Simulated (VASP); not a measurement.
# HgTe (Cmcm) in VASP: single point with r2SCAN

Aim: the single point of HgTe with r2SCAN.

Program: VASP 6.6.1. These are calculated values, not measurements. Logs are shortened: lines on timing, memory, paths and dates and some standing lists are left out, and cuts for length are marked.

**1. The cell of the first run**

It takes space group Cmcm (No. 63, orthorhombic). Conventional cell: a = 5.985 Å, b = 6.934 Å, c = 5.798 Å, α = 90.00°, β = 90.00°, γ = 90.00°. Hg (site symmetry m2m) has 6 Te at 3.02 to 3.87 Å and 2 Hg at 3.63 Å within 4.0 Å. Within 4.0 Å of Te (site symmetry m2m) lie 6 Hg at 3.02 to 3.87 Å.

**2. Single point, r2SCAN**

POSCAR reads:

```
HgTe
1.0
    2.9925200000     -3.4669300000      0.0000000000
    2.9925200000      3.4669300000      0.0000000000
    0.0000000000      0.0000000000      5.7981600000
Hg Te
2 2
Direct
    0.3430500000      0.6569500000      0.7500000000
    0.6569500000      0.3430500000      0.2500000000
    0.7848100000      0.2151900000      0.7500000000
    0.2151900000      0.7848100000      0.2500000000
```

INCAR.step1 reads:

```
SYSTEM = HgTe
PREC     = Accurate       ! precision mode
ENCUT    = 550            ! plane-wave cutoff, eV
ISMEAR   = 1              ! smearing method
SIGMA    = 0.05           ! smearing width, eV
LREAL    = .False.        ! projectors in reciprocal space
LASPH    = .True.         ! aspherical terms in the spheres
NELM     = 120            ! most SCF steps
NBANDS   = 26             ! bands
GGA      = PE             ! functional
ALGO     = Normal         ! electronic algorithm
EDIFF    = 1E-5           ! SCF threshold, eV
LWAVE    = .True.         ! write WAVECAR
LCHARG   = .False.        ! write CHGCAR
GGA_COMPAT= .False.
```

INCAR.step2 reads:

```
SYSTEM = HgTe
PREC     = Accurate       ! precision mode
ENCUT    = 550            ! plane-wave cutoff, eV
EDIFF    = 1E-6           ! SCF threshold, eV
ISMEAR   = 1              ! smearing method
SIGMA    = 0.05           ! smearing width, eV
LREAL    = .False.        ! projectors in reciprocal space
LASPH    = .True.         ! aspherical terms in the spheres
NELM     = 120            ! most SCF steps
ALGO     = Normal         ! electronic algorithm
ISIF     = 2              ! what is computed and relaxed
LWAVE    = .False.        ! write WAVECAR
LCHARG   = .False.        ! write CHGCAR
METAGGA  = R2SCAN         ! meta-GGA
LMIXTAU  = .True.       
NBANDS   = 26             ! bands
ISTART   = 1            
GGA_COMPAT= .False.
```

KPOINTS reads:

```
regular mesh
0
Gamma
  3 3 3
  0 0 0
```

Potentials or basis: VASP PAW PBE potentials, release 64 (Hg, Te).

Launch:

```sh
> cat potpaw_PBE.64/Hg/POTCAR potpaw_PBE.64/Te/POTCAR > POTCAR
> cp INCAR.step1 INCAR
> mpirun -np 1 vasp_std > vasp.out
> cp INCAR.step2 INCAR
> mpirun -np 1 vasp_std > vasp.out
```

OUTCAR:

```text
SYSTEM = HgTe
   PREC = Accurate
   ENCUT = 550
   EDIFF = 1E-6
   ISMEAR = 1
   LREAL = .False.
   LASPH = .True.
   NELM = 120
   ISIF = 2
   METAGGA = R2SCAN
   ISTART = 1

 ion  position               nearest neighbor table
   1  0.343  0.657  0.750-   3 3.02   3 3.02   4 3.03   4 3.03   3 3.06   2 3.63   2 3.63
   2  0.657  0.343  0.250-   4 3.02   4 3.02   3 3.03   3 3.03   4 3.06   1 3.63   1 3.63
   3  0.785  0.215  0.750-   1 3.02   1 3.02   2 3.03   2 3.03   1 3.06
   4  0.215  0.785  0.250-   2 3.02   2 3.02   1 3.03   1 3.03   2 3.06

  LATTYP: Found a base centered orthorhombic cell.
 ALAT       =     5.9850400000
 B/A-ratio  =     1.1585319396
 C/A-ratio  =     0.9687754802

  Lattice vectors:

 A1 = (   2.9925200000,  -3.4669300000,   0.0000000000)
 A2 = (   2.9925200000,   3.4669300000,   0.0000000000)
 A3 = (   0.0000000000,   0.0000000000,   5.7981600000)

Analysis of symmetry for initial positions (statically):
=====================================================================
 Subroutine PRICEL returns:
 Original cell was already a primitive cell.

 Routine SETGRP: Setting up the symmetry group for a
 base centered orthorhombic supercell.

 Subroutine GETGRP returns: Found  8 space group operations
 (whereof  4 operations were pure point group operations)
 out of a pool of  8 trial point group operations.

The static configuration has the point symmetry C_2h.
 The point group associated with its full space group is D_2h.

Analysis of symmetry for dynamics (positions and initial velocities):
=====================================================================
 Subroutine PRICEL returns:
 Original cell was already a primitive cell.

 Routine SETGRP: Setting up the symmetry group for a
 base centered orthorhombic supercell.

 Subroutine GETGRP returns: Found  8 space group operations
 (whereof  4 operations were pure point group operations)
 out of a pool of  8 trial point group operations.

The dynamic configuration has the point symmetry C_2h.
 The point group associated with its full space group is D_2h.

 Subroutine INISYM returns: Found  8 space group operations
 (whereof  4 operations are pure point group operations),
 and found     1 'primitive' translations

----------------------------------------------------------------------------------------

                                     Primitive cell
[... 76 lines left out ...]
   ENCUT  =  550.0 eV  40.42 Ry    6.36 a.u.   8.76  8.76 11.09*2*pi/ulx,y,z
   NELM   =    120;   NELMIN=  2; NELMDL=  0     # of ELM steps
   EDIFF  = 0.1E-05   stopping-criterion for ELM
   LREAL  =      F    real-space projection
   EDIFFG = 0.1E-04   stopping-criterion for IOM
   NSW    =      0    number of steps for IOM
   IBRION =     -1    ionic relax: 0-MD 1-quasi-New 2-CG
   NFREE  =      0    steps in history (QN), initial steepest desc. (CG)
   ISIF   =      2    stress and relaxation
   ISYM   =      2    0-nonsym 1-usesym 2-fastsym
   POTIM  = 0.5000    time-step for ionic-motion
   TEBEG  =    0.0;   TEEND  =   0.0 temperature during run
   PSTRESS=    0.0 pullay stress
   NELECT =      36.0000    total number of electrons
   NUPDOWN=      -1.0000    fix difference up-down
   EMIN   =  10.00;   EMAX   =-10.00  energy-range for DOS
   EFERMI =   0.00;   METHOD = LEGACY
   ISMEAR =     1;   SIGMA  =   0.05  broadening in eV -4-tet -1-fermi 0-gaus
   EFERMI_NEDOS =   21; number of points for ismear=-14 and -15
   IALGO  =     38    algorithm
   IMIX   =      4    mixing-type and parameters
     AMIX     =   0.40;   BMIX     =  1.00
     AMIX_MAG =   1.60;   BMIX_MAG =  1.00
  volume/ion in A,a.u.               =      30.08       202.97
  Fermi-wavevector in a.u.,A,eV,Ry     =   1.094985  2.069222 16.313283  1.198992
  Thomas-Fermi vector in A             =   2.231300
   LORBIT       =      0    0 simple, 1 ext, 2 COOP (PROOUT), +10 PAW based schemes
   METAGGA = R2SCAN    functional components
   LHFCALC =     F    Hartree Fock is set to
   AEXX    =    0.0000 exact exchange contribution
   IVDW    =     0    specifies the selected vdW correction
   LEPSILON=     F    determine dielectric tensor
   LRPA    =     F    only Hartree local field effects (RPA)
 non-spin polarized calculation
 Methfessel and Paxton  Order N= 1 SIGMA  =   0.05
  energy-cutoff  :      550.00
  volume of cell :      120.31
 maximum number of plane-waves:      3546
   NGX = 17   NGY = 17   NGZ = 23

 number of electron      36.0000001 magnetization

 Free energy of the ion-electron system (eV)
  ---------------------------------------------------
  ext. energy  EPLUGINS =         0.00000000
  ---------------------------------------------------
  free energy    TOTEN  =      -149.55538407 eV

  energy without entropy =     -149.55659631  energy(sigma->0) =     -149.55578815

 E-fermi :   3.7812     XC(G=0): -10.1020

 val. band max:        3.6774447780   @ k =   0.3333   0.3333   0.0000
 cond. band min:       3.8221861179   @ k =   0.3333  -0.0000   0.3333
 fundamental gap:      0.1447413399
 Fermi energy:         3.7811761678

 k-point     1 :       0.0000    0.0000    0.0000
  band No.  band energies     occupation
      1      -8.5793      2.00000
      2      -7.4460      2.00000
      3      -3.4305      2.00000
      4      -3.3281      2.00000
      5      -3.3100      2.00000
      6      -3.2438      2.00000
[... 221 lines left out ...]
     25      11.1930      0.00000
     26      11.4945      0.00000

------------------------ aborting loop because EDIFF is reached ----------------------------------------

  FORCE on cell =-STRESS in cart. coord.  units (eV):
  Direction    XX          YY          ZZ          XY          YZ          ZX
  --------------------------------------------------------------------------------------
  -------------------------------------------------------------------------------------
  Total       -0.6745270     -0.5630509     -1.4329749      0.0000000     -0.0000000      0.0000000
  in kB       -8.9827142     -7.4981809    -19.0830077      0.0000000     -0.0000000      0.0000000
  external PRESSURE =     -11.8546342 kB  Pullay stress =       0.0000000 kB

 VOLUME and BASIS-vectors are now :
 -----------------------------------------------------------------------------
  energy-cutoff  :      550.00
  volume of cell :      120.31
      direct lattice vectors                 reciprocal lattice vectors
     2.992520000 -3.466930000  0.000000000     0.167083261 -0.144219814  0.000000000
     2.992520000  3.466930000  0.000000000     0.167083261  0.144219814  0.000000000
     0.000000000  0.000000000  5.798160000     0.000000000  0.000000000  0.172468507

 POSITION                                       TOTAL-FORCE (eV/Angst)
 -----------------------------------------------------------------------------------
      2.99252      1.08827      4.34862         0.000000      0.108855     -0.000000
      2.99252     -1.08827      1.44954         0.000000     -0.108855      0.000000
      2.99252     -1.97483      4.34862         0.000000     -0.111132     -0.000000
      2.99252      1.97483      1.44954         0.000000      0.111132     -0.000000
 -----------------------------------------------------------------------------------
    total drift:                                0.000000      0.000000     -0.000000

  FREE ENERGIE OF THE ION-ELECTRON SYSTEM (eV)
  ---------------------------------------------------
  free  energy   TOTEN  =      -149.5553840691 eV

  energy  without entropy=     -149.5565963129  energy(sigma->0) =     -149.55578815
```

Wall time 1.8 min (1 thread of Intel Xeon 8481C, shared host); peak memory 0.27 GiB.

What came out:

```
Free energy            : -149.5554 eV
Pressure               : -1.2 GPa
Largest force          : 0.111 eV/Å
Band gap on the k mesh : zero (bands 18 and 19 overlap by 1.03 eV)
```

Forces in eV/Å, atoms in the order of the input:
```
Hg   0.000  0.109  0.000
Hg   0.000 -0.109  0.000
Te   0.000 -0.111  0.000
Te   0.000  0.111  0.000
```

Stress tensor (GPa, compression positive):
```
-0.90  0.00  0.00
 0.00 -0.75  0.00
 0.00  0.00 -1.91
```

Caveat: the k points lie up to 0.46 Å⁻¹ apart, too coarse for converged energies and pressures of a metal; the PAW data sets were made with another functional, which shifts forces and pressure a little; spin-orbit coupling is left out, which moves the levels of the heavy elements.

The gap in the log of VASP goes by the Fermi energy; the results here count the filled bands.